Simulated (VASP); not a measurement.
# Tm3F (Pmmm) in VASP: relaxation of cell and atoms with PBE

Aim: the relaxation of cell and atoms of Tm3F with PBE.

Everything below comes from runs of VASP 6.6.1. Logs are shortened: lines on timing, memory, paths and dates and some standing lists are left out, and cuts for length are marked.

**1. The cell of the first run**

Symmetry: Pmmm, No. 47, orthorhombic system. Conventional cell: a = 3.190 Å, b = 4.460 Å, c = 6.252 Å, α = 90.00°, β = 90.00°, γ = 90.00°. Tm (site symmetry mmm) has 2 F at 3.13 Å and 10 Tm at 3.17 to 3.19 Å within 4.1 Å. Within 4.1 Å of Tm (site symmetry mm2) lie 8 Tm at 3.08 to 3.19 Å and 4 F at 3.14 Å. F (site symmetry mmm) has 10 Tm at 3.13 to 3.14 Å and 2 F at 3.19 Å within 4.1 Å.

The cell was generated, and may not be a known phase.

**2. Relaxation of cell and atoms, PBE**

The input, INCAR:

```
PREC = Accurate
ENCUT = 600
EDIFF = 1E-7
ISMEAR = 0
SIGMA = 0.1
LREAL = False
LASPH = True
NELM = 200
ALGO = Normal
ISIF = 3
LWAVE = False
LCHARG = False
GGA = PE
IBRION = 2
NSW = 90
EDIFFG = -0.04
GGA_COMPAT = False
NELMIN = 4
LMAXMIX = 6
```

The input, KPOINTS:

```
Automatic mesh
0
Gamma
  6 4 4
```

The input, POSCAR:

```
Tm3F
1.0
    3.1903175300      0.0000000000      0.0000000000
    0.0000000000      4.4603167300      0.0000000000
    0.0000000000      0.0000000000      6.2520213900
Tm F
3 1
Direct
    0.0000000000      0.0000000000      0.5000000000
    0.5000000000      0.5000000000      0.7539245500
    0.5000000000      0.5000000000      0.2460754500
    0.0000000000      0.0000000000      0.0000000000
```

Potentials or basis: VASP PAW PBE potentials, release 64 (Tm_3, F), 4f in core.

The run is started by

```
cat potpaw_PBE.64/Tm_3/POTCAR potpaw_PBE.64/F/POTCAR > POTCAR
mpirun -np 1 vasp_std > vasp.out
```

OUTCAR:

```text
PREC = Accurate
   ENCUT = 600
   EDIFF = 1E-7
   ISMEAR = 0
   LREAL = False
   LASPH = True
   NELM = 200
   ISIF = 3
   GGA = PE
   IBRION = 2
   NSW = 90
   EDIFFG = -0.04
   NELMIN = 4

 ion  position               nearest neighbor table
   1  0.000  0.000  0.500-   2 3.17   3 3.17   2 3.17   3 3.17   2 3.17   3 3.17   2 3.17   3 3.17

   2  0.500  0.500  0.754-   3 3.08   1 3.17   1 3.17   1 3.17   1 3.17   3 3.18
   3  0.500  0.500  0.246-   2 3.08   1 3.17   1 3.17   1 3.17   1 3.17   2 3.18
   4  0.000  0.000  0.000-

  LATTYP: Found a simple orthorhombic cell.
 ALAT       =     3.1903175300
 B/A-ratio  =     1.3980792470
 C/A-ratio  =     1.9596862479

  Lattice vectors:

 A1 = (   3.1903175300,   0.0000000000,   0.0000000000)
 A2 = (   0.0000000000,   4.4603167300,   0.0000000000)
 A3 = (   0.0000000000,   0.0000000000,   6.2520213900)

Analysis of symmetry for initial positions (statically):
=====================================================================
 Subroutine PRICEL returns:
 Original cell was already a primitive cell.

 Routine SETGRP: Setting up the symmetry group for a
 simple orthorhombic supercell.

 Subroutine GETGRP returns: Found  8 space group operations
 (whereof  8 operations were pure point group operations)
 out of a pool of  8 trial point group operations.

The static configuration has the point symmetry D_2h.

Analysis of symmetry for dynamics (positions and initial velocities):
=====================================================================
 Subroutine PRICEL returns:
 Original cell was already a primitive cell.

 Routine SETGRP: Setting up the symmetry group for a
 simple orthorhombic supercell.

 Subroutine GETGRP returns: Found  8 space group operations
 (whereof  8 operations were pure point group operations)
 out of a pool of  8 trial point group operations.

The dynamic configuration has the point symmetry D_2h.

 Subroutine INISYM returns: Found  8 space group operations
 (whereof  8 operations are pure point group operations),
 and found     1 'primitive' translations

----------------------------------------------------------------------------------------

                                     Primitive cell

  volume of cell :      88.9652

  direct lattice vectors                    reciprocal lattice vectors
     3.190317530  0.000000000  0.000000000     0.313448423  0.000000000  0.000000000
     0.000000000  4.460316730  0.000000000     0.000000000  0.224199325  0.000000000
[... 85 lines left out ...]
   LSORBIT =      F    spin-orbit coupling
   LASPH  =      T    aspherical Exc in radial PAW
   ENCUT  =  600.0 eV  44.10 Ry    6.64 a.u.   6.37  8.91 12.49*2*pi/ulx,y,z
   NELM   =    200;   NELMIN=  4; NELMDL= -5     # of ELM steps
   EDIFF  = 0.1E-06   stopping-criterion for ELM
   LREAL  =      F    real-space projection
   EDIFFG = -.4E-01   stopping-criterion for IOM
   NSW    =     90    number of steps for IOM
   IBRION =      2    ionic relax: 0-MD 1-quasi-New 2-CG
   NFREE  =      1    steps in history (QN), initial steepest desc. (CG)
   ISIF   =      3    stress and relaxation
   ISYM   =      2    0-nonsym 1-usesym 2-fastsym
   POTIM  = 0.5000    time-step for ionic-motion
   TEBEG  =    0.0;   TEEND  =   0.0 temperature during run
   PSTRESS=    0.0 pullay stress
   NELECT =      34.0000    total number of electrons
   NUPDOWN=      -1.0000    fix difference up-down
   EMIN   =  10.00;   EMAX   =-10.00  energy-range for DOS
   EFERMI =   0.00;   METHOD = LEGACY
   ISMEAR =     0;   SIGMA  =   0.10  broadening in eV -4-tet -1-fermi 0-gaus
   EFERMI_NEDOS =   21; number of points for ismear=-14 and -15
   IALGO  =     38    algorithm
   IMIX   =      4    mixing-type and parameters
     AMIX     =   0.40;   BMIX     =  1.00
     AMIX_MAG =   1.60;   BMIX_MAG =  1.00
  volume/ion in A,a.u.               =      22.24       150.09
  Fermi-wavevector in a.u.,A,eV,Ry     =   1.188031  2.245053 19.203504  1.411418
  Thomas-Fermi vector in A             =   2.324169
   LORBIT       =      0    0 simple, 1 ext, 2 COOP (PROOUT), +10 PAW based schemes
   GGA     = PE    functional components
   LHFCALC =     F    Hartree Fock is set to
   AEXX    =    0.0000 exact exchange contribution
   IVDW    =     0    specifies the selected vdW correction
   LEPSILON=     F    determine dielectric tensor
   LRPA    =     F    only Hartree local field effects (RPA)
 conjugate gradient relaxation of ions
 non-spin polarized calculation
 Gauss-broadening in eV      SIGMA  =   0.10
  energy-cutoff  :      600.00
  volume of cell :       88.97
 maximum number of plane-waves:      2988
 NGX is ok and might be reduce to    28
   NGX = 13   NGY = 17   NGZ = 25

--------------------------------------- Ionic step        1  -------------------------------------------

 number of electron      34.0000001 magnetization

 Free energy of the ion-electron system (eV)
  ---------------------------------------------------
  ext. energy  EPLUGINS =         0.00000000
  ---------------------------------------------------
  free energy    TOTEN  =       -16.39896451 eV

  energy without entropy =      -16.37599724  energy(sigma->0) =      -16.38748087

------------------------ aborting loop because EDIFF is reached ----------------------------------------

  FORCE on cell =-STRESS in cart. coord.  units (eV):
  Direction    XX          YY          ZZ          XY          YZ          ZX
  --------------------------------------------------------------------------------------
  -------------------------------------------------------------------------------------
  Total        6.2486255      1.9803114      4.1416526     -0.0000000      0.0000000      0.0000000
  in kB      112.5317348     35.6635031     74.5871796     -0.0000000      0.0000000      0.0000000
  external PRESSURE =      74.2608058 kB  Pullay stress =       0.0000000 kB
[... 1266 lines left out ...]
     20       4.6985      0.00000
     21       5.0273      0.00000

 [... further k-points ...]

[... ionic steps 4 to 25 ...]

--------------------------------------- Ionic step       26  -------------------------------------------

 number of electron      34.0000022 magnetization

------------------------ aborting loop because EDIFF is reached ----------------------------------------
[... 71 lines left out ...]
--------------------------------------- Ionic step       28  -------------------------------------------

 number of electron      33.9999999 magnetization

 Free energy of the ion-electron system (eV)
  ---------------------------------------------------
  ext. energy  EPLUGINS =         0.00000000
  ---------------------------------------------------
  free energy    TOTEN  =       -18.30160008 eV

  energy without entropy =      -18.27449621  energy(sigma->0) =      -18.28804814

 E-fermi :   3.5839     XC(G=0): -10.1092

 val. band max:        3.5832744761   @ k =   0.3333   0.2500   0.5000
 cond. band min:       3.6100251573   @ k =   0.1667   0.0000   0.5000
 fundamental gap:      0.0267506811
 Fermi energy:         3.5839094153
[... 607 lines left out ...]
  FREE ENERGIE OF THE ION-ELECTRON SYSTEM (eV)
  ---------------------------------------------------
  free  energy   TOTEN  =       -18.3016000813 eV

  energy  without entropy=      -18.2744962080  energy(sigma->0) =      -18.28804814

 reached required accuracy - stopping structural energy minimisation
```

It took 19 min on 1 thread of AMD EPYC 9R45 (Zen 5), shared host; peak memory 0.25 GiB.

What came out:

```
Free energy                           : -18.3016 eV
Relaxed volume                        : 23.43 Å³/atom
Relaxed cell                          : a = 3.330 Å, b = 3.337 Å, c = 8.437 Å, α = 90.00°, β = 90.00°, γ = 90.00°
Space group after relaxing (to 0.1 Å) : P4/mmm (No. 123)
Energy gained by relaxing             : 475.7 meV/atom
Ionic steps                           : 28
Pressure after relaxing               : 0.0 GPa
Largest force after relaxing          : 0.020 eV/Å
Band gap on the k mesh                : zero (bands 17 and 18 overlap by 0.84 eV)
```

Forces on the atoms (eV/Å):
```
Tm   0.000  0.000  0.000
Tm   0.000  0.000  0.020
Tm   0.000  0.000 -0.020
F    0.000  0.000  0.000
```

The path:
```tsv
step	energy change (eV)	largest force (eV/Å)	pressure (GPa)	volume (Å³)
1	0.0000	0.4541	7.43	88.97
2	-0.4057	0.2237	0.41	102.85
3	-0.4155	0.3480	-1.01	106.89
4	-0.4167	0.3223	-0.71	105.98
5	-0.4933	0.1516	-0.59	105.90
6	-0.6085	0.3788	-0.06	105.19
7	-0.5069	1.1833	1.62	101.55
8	-0.6315	0.6398	0.28	104.61
9	-0.7006	0.6148	-0.18	104.96
10	-0.8046	0.6835	-1.16	105.23
11	-0.8947	0.7583	-1.03	104.20
12	-1.0939	0.9252	-0.38	100.45
13	-0.4021	0.4486	1.10	90.18
14	-1.1447	0.9584	-0.42	99.39
15	-1.0662	0.7288	0.21	95.12
16	-1.1691	0.9544	-0.27	98.10
17	-1.3020	0.8158	-0.51	97.33
18	-1.4779	0.4821	-0.98	95.60
19	-1.3216	0.0440	-1.31	91.39
20	-1.5098	0.3075	-1.19	94.70
21	-1.6514	0.3008	-0.74	93.94
22	-1.8603	0.2197	1.11	91.38
23	-1.8693	0.1912	1.64	90.68
24	-1.8691	0.1839	1.77	90.50
25	-1.8882	0.1196	0.85	92.01
26	-1.8981	0.0364	-0.36	94.14
27	-1.9013	0.0291	-0.18	93.96
28	-1.9026	0.0204	0.03	93.73
```

Final structure:
```yaml
crystal:
  lattice:
    - [3.32960, 0.00000, 0.00000]
    - [0.00000, 3.33670, 0.00000]
    - [0.00000, 0.00000, 8.43674]
  atoms:
    - { symbol: Tm, position: [0.00000, 0.00000, 0.50000] }
    - { symbol: Tm, position: [0.50000, 0.50000, 0.79151] }
    - { symbol: Tm, position: [0.50000, 0.50000, 0.20849] }
    - { symbol: F, position: [0.00000, 0.00000, 0.00000] }
```

Levels at points of the mesh, in eV from the Fermi level:
| k point | band 13 | band 14 | band 15 | band 16 | band 17 | band 18 | band 19 | band 20 | band 21 |
| --- | --- | --- | --- | --- | --- | --- | --- | --- | --- |
| (0.00, 0.00, 0.00) | -6.16 | -5.30 | -2.31 | -2.30 | -0.99 | -0.19 | -0.08 | 1.11 | 2.16 |
| (0.50, 0.00, 0.00) | -6.08 | -2.36 | -1.98 | -1.30 | 0.26 | 0.37 | 1.00 | 1.25 | 1.30 |
| (0.00, 0.50, 0.00) | -6.09 | -2.35 | -1.99 | -1.32 | 0.25 | 0.37 | 1.00 | 1.24 | 1.33 |
| (0.50, 0.50, 0.00) | -6.54 | -1.87 | -1.64 | -0.58 | -0.56 | -0.02 | 0.77 | 0.80 | 1.84 |
| (0.00, 0.00, 0.50) | -6.16 | -4.59 | -3.75 | -1.60 | -0.83 | -0.48 | -0.17 | 1.29 | 2.53 |
| (0.50, 0.00, 0.50) | -6.08 | -2.28 | -1.80 | -1.45 | -0.11 | 0.69 | 0.72 | 1.31 | 1.49 |
| (0.00, 0.50, 0.50) | -6.09 | -2.26 | -1.82 | -1.47 | -0.09 | 0.67 | 0.71 | 1.33 | 1.48 |
| (0.50, 0.50, 0.50) | -6.55 | -1.56 | -0.94 | -0.88 | -0.60 | -0.58 | 0.57 | 0.88 | 0.91 |

Caveat: a cell axis changed by over 15 % at a fixed basis, so the end point is rough; spin-orbit coupling is left out, which moves the levels of the heavy elements; the 4f electrons are frozen in the core, so they carry no moment and show no levels; the run has no spin polarisation. Spin polarisation is off, so any magnetic state and its effect on volume and gap are missing.

The gap in the log of VASP goes by the Fermi energy; the results here count the filled bands.